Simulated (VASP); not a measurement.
# SnSe (Pnma) in VASP: a series of runs, part 2 of 2

VASP 6.6.1. Earlier steps stand in the parts before.

## Step 4: Single point, PBE

This run uses another cell than the first one, of 28.33 Å³/atom.

Input file INCAR:

```
ALGO = Normal ; EDIFF = 1E-6
ENCUT = 520 ; GGA = PE
ISIF = 2 ; ISMEAR = 0
KPAR = 2 ; LASPH = True
LCHARG = False ; LREAL = False
LWAVE = False ; NBANDS = 50
NELM = 100 ; PREC = Accurate
SIGMA = 0.02
```

Input file KPOINTS:

```
k-points
0
Gamma
  4 6 6
```

Input file POSCAR:

```
SnSe
1.0
   11.7965395161      0.0000000000      0.0000000000
    0.0000000000      4.2052235559      0.0000000000
    0.0000000000      0.0000000000      4.5679500764
Sn Se
4 4
Direct
    0.1214436979      0.2500000000      0.1165651841
    0.3785563021      0.7500000000      0.6165651841
    0.6214436979      0.2500000000      0.3834348159
    0.8785563021      0.7500000000      0.8834348159
    0.3548258828      0.2500000000      0.0239475986
    0.1451741172      0.7500000000      0.5239475986
    0.8548258828      0.2500000000      0.4760524014
    0.6451741172      0.7500000000      0.9760524014
```

Potentials or basis: VASP PAW PBE potentials, release 64 (Sn_d, Se).

On the command line:

```sh
> cat potpaw_PBE.64/Sn_d/POTCAR potpaw_PBE.64/Se/POTCAR > POTCAR
> mpirun -np 2 vasp_std > vasp.out
```

OUTCAR:

```text
EDIFF = 1E-6
   ENCUT = 520
   GGA = PE
   ISIF = 2
   ISMEAR = 0
   LASPH = True
   LREAL = False
   NELM = 100
   PREC = Accurate

 ion  position               nearest neighbor table
   1  0.121  0.250  0.117-   5 2.79   6 2.82   6 2.82   4 3.71   4 3.71
   2  0.379  0.750  0.617-   6 2.79   5 2.82   5 2.82   3 3.71   3 3.71
   3  0.621  0.250  0.383-   7 2.79   8 2.82   8 2.82   2 3.71   2 3.71
   4  0.879  0.750  0.883-   8 2.79   7 2.82   7 2.82   1 3.71   1 3.71
   5  0.355  0.250  0.024-   1 2.79   2 2.82   2 2.82
   6  0.145  0.750  0.524-   2 2.79   1 2.82   1 2.82
   7  0.855  0.250  0.476-   3 2.79   4 2.82   4 2.82
   8  0.645  0.750  0.976-   4 2.79   3 2.82   3 2.82

  LATTYP: Found a simple orthorhombic cell.
 ALAT       =     4.2052235559
 B/A-ratio  =     1.0862561801
 C/A-ratio  =     2.8052110332

  Lattice vectors:

 A1 = (   0.0000000000,   4.2052235559,   0.0000000000)
 A2 = (   0.0000000000,   0.0000000000,   4.5679500764)
 A3 = (  11.7965395161,   0.0000000000,   0.0000000000)

[... 193 lines left out ...]
 fundamental gap:      0.6322844193
 Fermi energy:         4.9468776443

 k-point     1 :       0.0000    0.0000    0.0000
  band No.  band energies     occupation
      1     -16.4919      2.00000
      2     -16.4843      2.00000
      3     -16.4804      2.00000
      4     -16.4782      2.00000
      5     -16.4776      2.00000
      6     -16.4750      2.00000
[... 1261 lines left out ...]
     49       8.6848      0.00000
     50       8.6848      0.00000

 [... further k-points ...]

------------------------ aborting loop because EDIFF is reached ----------------------------------------

  FORCE on cell =-STRESS in cart. coord.  units (eV):
  Direction    XX          YY          ZZ          XY          YZ          ZX
  --------------------------------------------------------------------------------------
  -------------------------------------------------------------------------------------
  Total        0.0337124      0.0389665      0.0014675      0.0000000     -0.0000000      0.0000000
  in kB        0.2383611      0.2755096      0.0103757      0.0000000     -0.0000000      0.0000000
  external PRESSURE =       0.1747488 kB  Pullay stress =       0.0000000 kB

 VOLUME and BASIS-vectors are now :
 -----------------------------------------------------------------------------
  energy-cutoff  :      520.00
  volume of cell :      226.60
      direct lattice vectors                 reciprocal lattice vectors
    11.796539516  0.000000000  0.000000000     0.084770623  0.000000000  0.000000000
     0.000000000  4.205223556  0.000000000     0.000000000  0.237799486  0.000000000
     0.000000000  0.000000000  4.567950076     0.000000000  0.000000000  0.218916578

 POSITION                                       TOTAL-FORCE (eV/Angst)
 -----------------------------------------------------------------------------------
      1.43262      1.05131      0.53246        -0.012004      0.000000     -0.008328
      4.46565      3.15392      2.81644         0.012004     -0.000000     -0.008328
      7.33089      1.05131      1.75151        -0.012004      0.000000      0.008328
     10.36392      3.15392      4.03549         0.012004      0.000000      0.008328
      4.18572      1.05131      0.10939         0.007794      0.000000      0.008150
      1.71255      3.15392      2.39337        -0.007794      0.000000      0.008150
     10.08399      1.05131      2.17458         0.007794      0.000000     -0.008150
      7.61082      3.15392      4.45856        -0.007794      0.000000     -0.008150
 -----------------------------------------------------------------------------------
    total drift:                                0.000000     -0.000000      0.000000

  FREE ENERGIE OF THE ION-ELECTRON SYSTEM (eV)
  ---------------------------------------------------
  free  energy   TOTEN  =       -32.8908808547 eV

  energy  without entropy=      -32.8908808547  energy(sigma->0) =      -32.89088085
```

OSZICAR:

```text
N       E                     dE             d eps       ncg     rms          rms(c)
DAV:   1     0.859504137151E+03    0.85950E+03   -0.36725E+04  5126   0.202E+03
DAV:   2     0.116765394110E+03   -0.74274E+03   -0.71907E+03  4808   0.575E+02
DAV:   3    -0.232226446713E+02   -0.13999E+03   -0.13342E+03  5692   0.201E+02
DAV:   4    -0.333527311788E+02   -0.10130E+02   -0.99581E+01  5672   0.539E+01
DAV:   5    -0.336906259059E+02   -0.33789E+00   -0.33652E+00  5656   0.104E+01    0.622E+00
DAV:   6    -0.328896785994E+02    0.80095E+00   -0.13905E+00  6576   0.578E+00    0.385E+00
DAV:   7    -0.328915649838E+02   -0.18864E-02   -0.58656E-01  6176   0.253E+00    0.159E+00
DAV:   8    -0.328905567880E+02    0.10082E-02   -0.54061E-02  6252   0.148E+00    0.353E-01
DAV:   9    -0.328906479858E+02   -0.91198E-04   -0.82402E-03  5940   0.588E-01    0.117E-01
DAV:  10    -0.328908110506E+02   -0.16306E-03   -0.10282E-03  5764   0.150E-01    0.616E-02
DAV:  11    -0.328908925351E+02   -0.81485E-04   -0.25815E-04  6438   0.870E-02    0.201E-02
DAV:  12    -0.328908801291E+02    0.12406E-04   -0.30203E-05  5874   0.290E-02    0.726E-03
DAV:  13    -0.328908808547E+02   -0.72568E-06   -0.63520E-06  4580   0.955E-03
   1 F= -.32890881E+02 E0= -.32890881E+02  d E =-.724965E-28
```

stdout:

```text
POSCAR found type information on POSCAR SnSe
 POSCAR found :  2 types and       8 ions
 scaLAPACK will be used
 LDA part: xc-table for (Slater+PW92), standard interpolation
 POSCAR, INCAR and KPOINTS ok, starting setup
 FFT: planning ... GRIDC
 FFT: planning ... GRID_SOFT
 FFT: planning ... GRID
 WAVECAR not read
 entering main loop
```

Run time: 2 min. Hardware: 2 MPI ranks of Intel Xeon 6975P-C (Granite Rapids), shared host; peak memory 0.57 GiB.

What came out:

* Free energy: -32.8909 eV
* Pressure: 0.0 GPa
* Largest force: 0.015 eV/Å
* Band gap on the k mesh: 0.63 eV (least direct gap 0.87 eV)

Forces in eV/Å, atoms in the order of the input:
```
Sn  -0.012  0.000 -0.008
Sn   0.012  0.000 -0.008
Sn  -0.012  0.000  0.008
Sn   0.012  0.000  0.008
Se   0.008  0.000  0.008
Se  -0.008  0.000  0.008
Se   0.008  0.000 -0.008
Se  -0.008  0.000 -0.008
```

Levels at points of the mesh, in eV from the valence-band top:
```tsv
k point	band 38	band 39	band 40	band 41	band 42	band 43
(0.00, 0.00, 0.00)	-1.12	-0.64	-0.45	0.81	2.77	2.95
(0.50, 0.00, 0.00)	-1.71	-0.50	-0.50	2.49	2.49	2.66
(0.00, 0.50, 0.00)	-0.90	-0.82	-0.82	1.12	1.12	1.22
(0.50, 0.50, 0.00)	-0.98	-0.98	-0.98	1.41	1.41	1.41
(0.00, 0.00, 0.50)	-0.75	-0.23	-0.23	1.26	1.26	1.64
(0.50, 0.00, 0.50)	-0.45	-0.26	-0.26	1.26	1.26	1.68
(0.00, 0.50, 0.50)	-2.12	-1.28	-1.28	2.62	2.62	3.03
(0.50, 0.50, 0.50)	-1.45	-1.45	-1.45	2.54	2.54	2.54
```

Caveat: semilocal functionals underestimate gaps, and a narrow one can read as zero; spin-orbit coupling is left out, which moves the levels of the heavy elements.

## Step 5: Single point, PBE (29.18 Å³/atom)

This run uses another cell than the first one, of 29.18 Å³/atom.

Input file INCAR:

```
ALGO = Normal
EDIFF = 1E-6
ENCUT = 520
GGA = PE
ISIF = 2
ISMEAR = 0
KPAR = 2
LASPH = T
LCHARG = T
LREAL = F
LVHAR = T
LWAVE = F
NBANDS = 50
NELM = 100
PREC = Accurate
SIGMA = 0.02
```

KPOINTS is that of step 4.

Input file POSCAR:

```
SnSe
1.0
   11.9735690948      0.0000000000      0.0000000000
    0.0000000000      4.2255400235      0.0000000000
    0.0000000000      0.0000000000      4.6131379790
Sn Se
4 4
Direct
    0.1241587732      0.2500000000      0.1215141557
    0.3758412268      0.7500000000      0.6215141557
    0.6241587732      0.2500000000      0.3784858443
    0.8758412268      0.7500000000      0.8784858443
    0.3538179976      0.2500000000      0.0252030361
    0.1461820024      0.7500000000      0.5252030361
    0.8538179976      0.2500000000      0.4747969639
    0.6461820024      0.7500000000      0.9747969639
```

On the command line:

```sh
> cat potpaw_PBE.64/Sn_d/POTCAR potpaw_PBE.64/Se/POTCAR > POTCAR
> mpirun -np 2 vasp_std > vasp.out
```

Run time: 2.1 min. Hardware: 2 MPI ranks of Intel Xeon 6975P-C (Granite Rapids), shared host; peak memory 0.58 GiB.

Results (log left out):

```yaml
Free_energy: -32.8779 eV
Pressure: -0.6 GPa
Largest_force: 0.013 eV/Å
Band_gap_on_the_k_mesh: 0.74 eV (least direct gap 0.99 eV)
```

Forces in eV/Å, atoms in the order of the input:
```
Sn  -0.012  0.000 -0.005
Sn   0.012  0.000 -0.005
Sn  -0.012  0.000  0.005
Sn   0.012  0.000  0.005
Se   0.005  0.000  0.003
Se  -0.005  0.000  0.003
Se   0.005  0.000 -0.003
Se  -0.005  0.000 -0.003
```

Levels at points of the mesh, in eV from the valence-band top:
```csv
k point,band 38,band 39,band 40,band 41,band 42,band 43
"(0.00, 0.00, 0.00)",-1.11,-0.58,-0.41,0.89,2.78,2.91
"(0.50, 0.00, 0.00)",-1.65,-0.45,-0.45,2.45,2.45,2.68
"(0.00, 0.50, 0.00)",-0.85,-0.81,-0.81,1.20,1.20,1.21
"(0.50, 0.50, 0.00)",-0.93,-0.93,-0.93,1.42,1.42,1.42
"(0.00, 0.00, 0.50)",-0.70,-0.23,-0.23,1.29,1.29,1.64
"(0.50, 0.00, 0.50)",-0.43,-0.26,-0.26,1.30,1.30,1.67
"(0.00, 0.50, 0.50)",-2.01,-1.20,-1.20,2.65,2.65,3.07
"(0.50, 0.50, 0.50)",-1.40,-1.40,-1.40,2.62,2.62,2.62
```

Caveat: semilocal functionals underestimate gaps, and a narrow one can read as zero; spin-orbit coupling is left out, which moves the levels of the heavy elements.

## Step 6: Overview

| cell | gap on the mesh (eV) | pressure (GPa) | largest force (eV/Å) |
| --- | --- | --- | --- |
| a = 11.538, b = 4.178, c = 4.419 Å, 8 atoms, atomic positions A | 0.47 | 1.8 | 0.02 |
| a = 11.633, b = 4.180, c = 4.521 Å, 8 atoms, atomic positions B | 0.53 | 0.8 | 0.02 |
| a = 11.797, b = 4.205, c = 4.568 Å, 8 atoms, atomic positions C | 0.63 | 0.0 | 0.01 |
| a = 11.974, b = 4.226, c = 4.613 Å, 8 atoms, atomic positions D | 0.74 | -0.6 | 0.01 |

Alike in all rows: task single point; level PBE; potentials or basis VASP PAW PBE potentials, release 64 (Sn_d, Se); no spin polarisation; k mesh 4 × 6 × 6; cutoff (eV) 520; smearing gaussian 0.02 eV.

Caveats: semilocal functionals underestimate gaps, and a narrow one can read as zero; spin-orbit coupling is left out, which moves the levels of the heavy elements.

Total energies depend on the potentials used, so only differences within one code and one set of settings carry meaning.

## Step 7: Against experiment

Step 4. Measured gap of SnSe: 0.99 eV (indirect; 20 K; “Linear dichroism of the optical properties of SnS and SnSe van der Waals crystals”, 2024, arxiv:2409.17412). This calculation gives 0.63 eV (-0.36 eV). 2 values of this kind are on record (0.89 to 0.99 eV); this one was drawn at random. Spin-orbit coupling on Se, Sn is left out. The value is that of PBE on a finite k mesh, which can miss the band edges, without temperature or zero-point motion. Semilocal functionals fall short of measured gaps as a rule.
